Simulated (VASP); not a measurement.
# Ta12F in VASP: a series of runs

Runs on Ta12F. Level: LDA. Tasks: single point.

Program: VASP 6.6.1. These are calculated values, not measurements. Logs are shortened: lines on timing, memory, paths and dates and some standing lists are left out, and cuts for length are marked.

## (1) The cell of the first run

The cell holds a slab with vacuum, 13 atoms: a = 5.634 Å, b = 5.634 Å, c = 21.444 Å, α = 90.00°, β = 90.00°, γ = 109.47°.

## (2) Single point, LDA, collinear spin

Input file INCAR:

```
PREC = Accurate
ENCUT = 520
EDIFF = 1E-6
ISMEAR = 0
SIGMA = 0.1
LREAL = False
LASPH = True
NELM = 200
ALGO = Normal
ISIF = 2
LWAVE = False
LCHARG = False
ISPIN = 2
MAGMOM = 0 0 0 0 0 0 0 0 0 0 0 0 1
LORBIT = 11
LMAXMIX = 4
LDIPOL = True
IDIPOL = 3
DIPOL = 0.5 0.5 0.307
GGA = CA
NBANDS = 86
GGA_COMPAT = False
NELMDL = -8
KPAR = 4
```

Input file KPOINTS:

```
Automatic mesh
0
Gamma
  5 5 1
```

Input file POSCAR:

```
Ta12F
1.0
    5.6341016702      0.0000000000      0.0000000000
   -1.8780338901      5.3118819959      0.0000000000
    0.0000000000      0.0000000000     21.4444204585
Ta F
12 1
Direct
    0.2500000000      0.2500000000      0.1865287060
    0.2500000000      0.7500000000      0.1865287060
    0.7500000000      0.2500000000      0.1865287060
    0.7500000000      0.7500000000      0.1865287060
    0.0000000000      0.0000000000      0.2901575821
    0.0000000000      0.5000000000      0.2901575821
    0.5000000000      0.0000000000      0.2901575821
    0.5000000000      0.5000000000      0.2901575821
    0.2500000000      0.2500000000      0.3937817054
    0.2500000000      0.7500000000      0.3937817054
    0.7500000000      0.2500000000      0.3937817054
    0.7500000000      0.7500000000      0.3937817054
    0.3333333333      0.3333333333      0.5070978943
```

Potentials or basis: VASP PAW LDA potentials, release 64 (Ta_pv, F).

Started as:

```sh
> cat potpaw_LDA.64/Ta_pv/POTCAR potpaw_LDA.64/F/POTCAR > POTCAR
> mpirun -np 4 vasp_std > vasp.out
```

OUTCAR:

```text
PREC = Accurate
   ENCUT = 520
   EDIFF = 1E-6
   ISMEAR = 0
   LREAL = False
   LASPH = True
   NELM = 200
   ISIF = 2
   ISPIN = 2
   LORBIT = 11
   GGA = CA
   NELMDL = -8

 ion  position               nearest neighbor table
   1  0.250  0.250  0.187-   5 2.75   8 2.75   3 2.82   3 2.82   2 2.82   2 2.82   7 3.20   6 3.20
                             4 3.25   4 3.25
   2  0.250  0.750  0.187-   6 2.75   7 2.75   4 2.82   4 2.82   1 2.82   1 2.82   5 3.20   8 3.20
                             3 3.25   3 3.25
   3  0.750  0.250  0.187-   6 2.75   7 2.75   1 2.82   1 2.82   4 2.82   4 2.82   5 3.20   8 3.20
                             2 3.25   2 3.25
   4  0.750  0.750  0.187-   5 2.75   8 2.75   2 2.82   2 2.82   3 2.82   3 2.82   7 3.20   6 3.20
                             1 3.25   1 3.25
   5  0.000  0.000  0.290-   9 2.75  12 2.75   1 2.75   4 2.75   7 2.82   7 2.82   6 2.82   6 2.82
                            11 3.20  10 3.20   3 3.20   2 3.20   8 3.25   8 3.25
   6  0.000  0.500  0.290-  10 2.75  11 2.75   2 2.75   3 2.75   8 2.82   8 2.82   5 2.82   5 2.82
                             9 3.20  12 3.20   1 3.20   4 3.20   7 3.25   7 3.25
   7  0.500  0.000  0.290-  10 2.75  11 2.75   2 2.75   3 2.75   5 2.82   5 2.82   8 2.82   8 2.82
                             9 3.20  12 3.20   1 3.20   4 3.20   6 3.25   6 3.25
   8  0.500  0.500  0.290-   9 2.75  12 2.75   1 2.75   4 2.75   6 2.82   6 2.82   7 2.82   7 2.82
                            11 3.20  10 3.20   3 3.20   2 3.20   5 3.25   5 3.25
   9  0.250  0.250  0.394-  13 2.49   8 2.75   5 2.75  11 2.82  11 2.82  10 2.82  10 2.82   6 3.20
                             7 3.20  12 3.25  12 3.25
  10  0.250  0.750  0.394-   6 2.75   7 2.75  12 2.82  12 2.82   9 2.82   9 2.82   5 3.20   8 3.20
                            11 3.25  11 3.25
  11  0.750  0.250  0.394-   6 2.75   7 2.75   9 2.82   9 2.82  12 2.82  12 2.82   5 3.20   8 3.20
                            10 3.25  10 3.25
  12  0.750  0.750  0.394-   5 2.75   8 2.75  10 2.82  10 2.82  11 2.82  11 2.82   7 3.20   6 3.20
                             9 3.25   9 3.25
  13  0.333  0.333  0.507-   9 2.49

  LATTYP: Found a base centered orthorhombic cell.
 ALAT       =     6.5057002319
 B/A-ratio  =     1.4142135624
 C/A-ratio  =     3.2962509329

  Lattice vectors:

 A1 = (   5.6341016702,   0.0000000000,   0.0000000000)
 A2 = (  -1.8780338901,   5.3118819959,   0.0000000000)
 A3 = (   0.0000000000,   0.0000000000,  21.4444204585)

Analysis of symmetry for initial positions (statically):
=====================================================================
 Subroutine PRICEL returns:
 Original cell was already a primitive cell.

 Routine SETGRP: Setting up the symmetry group for a
 base centered orthorhombic supercell.

[... 965 lines left out ...]
      5     -36.1639      1.00000
      6     -36.1472      1.00000
[... 745 lines left out ...]
     80      -0.4281      0.00000
     81      -0.3050      0.00000
 [bands above 81 left out]

------------------------ aborting loop because EDIFF is reached ----------------------------------------

 vacuum level on the upper side and lower side of the slab       (xc-potential included)         0.952        -0.963

  FORCE on cell =-STRESS in cart. coord.  units (eV):
  Direction    XX          YY          ZZ          XY          YZ          ZX
  --------------------------------------------------------------------------------------
  -------------------------------------------------------------------------------------
  Total      -11.5978496    -10.6615733     -6.7401986      1.3240946     -0.5260633     -0.3719829
  in kB      -28.9534714    -26.6161029    -16.8265804      3.3055383     -1.3132916     -0.9286373
  external PRESSURE =     -24.1320516 kB  Pullay stress =       0.0000000 kB

 VOLUME and BASIS-vectors are now :
 -----------------------------------------------------------------------------
  energy-cutoff  :      520.00
  volume of cell :      641.78
      direct lattice vectors                 reciprocal lattice vectors
     5.634101670  0.000000000  0.000000000     0.177490585  0.062752398  0.000000000
    -1.878033890  5.311881996  0.000000000     0.000000000  0.188257194  0.000000000
     0.000000000  0.000000000 21.444420459     0.000000000  0.000000000  0.046632177

 POSITION                                       TOTAL-FORCE (eV/Angst)
 -----------------------------------------------------------------------------------
      0.93902      1.32797      4.00000        -0.023398     -0.033090     -0.083893
     -0.00000      3.98391      4.00000         0.006499      0.012246     -0.049843
      3.75607      1.32797      4.00000         0.009380      0.010209     -0.049843
      2.81705      3.98391      4.00000         0.028929      0.040912     -0.014542
      0.00000      0.00000      6.22226        -0.114631     -0.162113     -0.268553
     -0.93902      2.65594      6.22226         0.042979     -0.026517      0.057008
      2.81705      0.00000      6.22226        -0.039326      0.031682      0.057008
      1.87803      2.65594      6.22226         0.061294      0.086683      0.007983
      0.93902      1.32797      8.44442         0.136311      0.192772      3.480160
     -0.00000      3.98391      8.44442        -0.222915      0.057304      0.144105
      3.75607      1.32797      8.44442         0.128332     -0.191065      0.144105
      2.81705      3.98391      8.44442         0.145936      0.206385     -0.197895
      1.25202      1.77063     10.87442        -0.159389     -0.225410     -3.225800
 -----------------------------------------------------------------------------------
    total drift:                               -0.000131     -0.000186     -0.001068

  FREE ENERGIE OF THE ION-ELECTRON SYSTEM (eV)
  ---------------------------------------------------
  free  energy   TOTEN  =      -148.6738724530 eV

  energy  without entropy=     -148.5892513113  energy(sigma->0) =     -148.63156188

 vacuum level on the upper side and lower side of the slab         5.133         3.169

 total charge

# of ion       s       p       d       tot
------------------------------------------
    1        0.389   6.100   2.465   8.954
    2        0.389   6.100   2.467   8.956
    3        0.389   6.100   2.467   8.956
    4        0.389   6.098   2.469   8.957
    5        0.388   6.197   2.507   9.092
    6        0.388   6.198   2.499   9.086
    7        0.388   6.198   2.499   9.086
    8        0.389   6.196   2.503   9.089
    9        0.376   6.115   2.413   8.903
   10        0.389   6.090   2.478   8.956
   11        0.389   6.090   2.478   8.956
   12        0.390   6.090   2.485   8.964
   13        1.734   4.201   0.000   5.935
--------------------------------------------------
tot          6.388  77.772  29.731 113.890

 magnetization (x)

# of ion       s       p       d       tot
------------------------------------------
    1        0.000   0.000   0.000   0.000
    2        0.000   0.000   0.000   0.000
    3        0.000   0.000   0.000   0.000
    4        0.000   0.000   0.000   0.000
    5       -0.000   0.000   0.000   0.000
    6       -0.000   0.000   0.000   0.000
    7       -0.000   0.000   0.000   0.000
    8       -0.000   0.000   0.000   0.000
    9       -0.000   0.000   0.000   0.000
   10        0.000   0.000   0.000   0.000
   11        0.000   0.000   0.000   0.000
   12        0.000   0.000   0.000   0.000
   13        0.000   0.000   0.000   0.000
--------------------------------------------------
tot          0.000   0.000   0.000   0.000
```

OSZICAR:

```text
N       E                     dE             d eps       ncg     rms          rms(c)
DAV:   1     0.122649785393E+04    0.12265E+04   -0.77260E+04  3864   0.141E+03
DAV:   2    -0.889078804331E+02   -0.13154E+04   -0.12878E+04  3636   0.382E+02
DAV:   3    -0.157462360833E+03   -0.68554E+02   -0.65068E+02  3748   0.745E+01
[... 26 lines left out ...]
DAV:  30    -0.148673815440E+03   -0.76031E-04   -0.11530E-05  2920   0.892E-03    0.720E-03
DAV:  31    -0.148673848767E+03   -0.33328E-04   -0.49508E-06  2680   0.588E-03    0.490E-03
DAV:  32    -0.148673863033E+03   -0.14266E-04   -0.17842E-06  2528   0.400E-03    0.243E-03
DAV:  33    -0.148673871745E+03   -0.87118E-05   -0.22367E-06  2400   0.430E-03    0.142E-03
DAV:  34    -0.148673872453E+03   -0.70772E-06   -0.38860E-07  2168   0.159E-03
   1 F= -.14867387E+03 E0= -.14863156E+03  d E =-.846211E-01  mag=     0.0007
```

stdout:

```text
POSCAR found type information on POSCAR TaF
 POSCAR found :  2 types and      13 ions
 scaLAPACK will be used
 LDA part: xc-table for (Slater(with rela. corr.)+CA(PZ))
 , standard interpolation
 POSCAR, INCAR and KPOINTS ok, starting setup
 FFT: planning ... GRIDC
 FFT: planning ... GRID_SOFT
 FFT: planning ... GRID
 WAVECAR not read
 entering main loop
```

It took 11 min on 4 MPI ranks of Intel Xeon 6975P-C (Granite Rapids), shared host; peak memory 1 GiB.

Results:

```yaml
Free_energy: -148.6739 eV
Largest_force: 3.488 eV/Å
Net_moment: 0.00 μB per cell
Valence_electrons_inside_the_program's_atomic_spheres: Ta 8.95, 8.96, 9.09, 8.90 (each value once); F 5.93
```

Forces in eV/Å, atoms in the order of the input:
```
Ta  -0.023 -0.033 -0.084
Ta   0.006  0.012 -0.050
Ta   0.009  0.010 -0.050
Ta   0.029  0.041 -0.015
Ta  -0.115 -0.162 -0.269
Ta   0.043 -0.027  0.057
Ta  -0.039  0.032  0.057
Ta   0.061  0.087  0.008
Ta   0.136  0.193  3.480
Ta  -0.223  0.057  0.144
Ta   0.128 -0.191  0.144
Ta   0.146  0.206 -0.198
F   -0.159 -0.225 -3.226
```

Levels at points of the mesh, in eV from the Fermi level:
Spin up:
| k point | band 67 | band 68 | band 69 | band 70 | band 71 | band 72 |
| --- | --- | --- | --- | --- | --- | --- |
| (0.00, 0.00, 0.00) | 0.18 | 0.27 | 0.54 | 0.74 | 0.83 | 0.99 |
Spin down:
```
           k point  band 65  band 66  band 67  band 68  band 69  band 70  band 71  band 72  band 73  band 74
(0.00, 0.00, 0.00)    -0.17    -0.16     0.18     0.27     0.54     0.74     0.83     0.99     1.20     1.40
```

Caveat: spin-orbit coupling is left out, which moves the levels of the heavy elements.

## (3) Single point, LDA, collinear spin

Input file INCAR:

```
SYSTEM = Ta12F
PREC = Accurate ; ENCUT = 520
EDIFF = 1E-6 ; ISMEAR = 0
SIGMA = 0.1 ; LREAL = .FALSE.
LASPH = .TRUE. ; NELM = 200
ALGO = Normal ; ISIF = 2
LWAVE = .FALSE. ; LCHARG = .FALSE.
ISPIN = 2 ; MAGMOM = 0 0 0 0 0 0 0 0 0 0 0 0 1
LORBIT = 11 ; LMAXMIX = 4
LDIPOL = .TRUE. ; IDIPOL = 3
DIPOL = 0.5 0.5 0.310 ; NBANDS = 86
GGA_COMPAT = .FALSE. ; NELMDL = -8
KPAR = 4
```

Input file KPOINTS:

```
regular mesh
0
G
  5 5 1
  0 0 0
```

Changes to POSCAR since step 2:

```diff
@@ -20,2 +20,2 @@
     0.7500000000      0.7500000000      0.3937817054
-    0.3333333333      0.3333333333      0.5070978943
+    0.3333333333      0.3333333333      0.5490668531
```

Potentials or basis: VASP PAW LDA potentials, release 64 (Ta_pv, F).

Started as:

```sh
> cat potpaw_LDA.64/Ta_pv/POTCAR potpaw_LDA.64/F/POTCAR > POTCAR
> mpirun -np 4 vasp_std > vasp.out
```

Wall time 24 min (4 MPI ranks of Oxide Virtual Turin-like, shared host); peak memory 1 GiB.

The run converged. Its results:

| Quantity | Value |
| --- | --- |
| Free energy | -146.3415 eV |
| Largest force | 1.804 eV/Å |
| Net moment | 0.00 μB per cell |
| Valence electrons inside the program's atomic spheres | Ta 8.96, 9.09, 8.93, 8.95 (each value once); F 5.88 |

Forces in eV/Å, atoms in the order of the input:
```
Ta  -0.010 -0.014 -0.084
Ta   0.003  0.002 -0.055
Ta   0.001  0.003 -0.055
Ta   0.011  0.015 -0.047
Ta  -0.029 -0.041 -0.080
Ta   0.018 -0.010  0.023
Ta  -0.016  0.014  0.023
Ta   0.019  0.026  0.025
Ta   0.040  0.057  1.315
Ta  -0.069  0.018  0.300
Ta   0.040 -0.059  0.300
Ta   0.024  0.034  0.139
F   -0.031 -0.044 -1.803
```

Levels at points of the mesh, in eV from the Fermi level:
Spin up:
```tsv
k point	band 65	band 66	band 67	band 68	band 69	band 70	band 71	band 72	band 73	band 74
(0.00, 0.00, 0.00)	-0.16	-0.14	0.18	0.23	0.54	0.73	0.76	0.99	1.19	1.35
```
Spin down:
| k point | band 65 | band 66 | band 67 | band 68 | band 69 | band 70 | band 71 | band 72 | band 73 | band 74 |
| --- | --- | --- | --- | --- | --- | --- | --- | --- | --- | --- |
| (0.00, 0.00, 0.00) | -0.16 | -0.14 | 0.18 | 0.23 | 0.54 | 0.73 | 0.76 | 0.99 | 1.19 | 1.35 |

Caveat: spin-orbit coupling is left out, which moves the levels of the heavy elements.
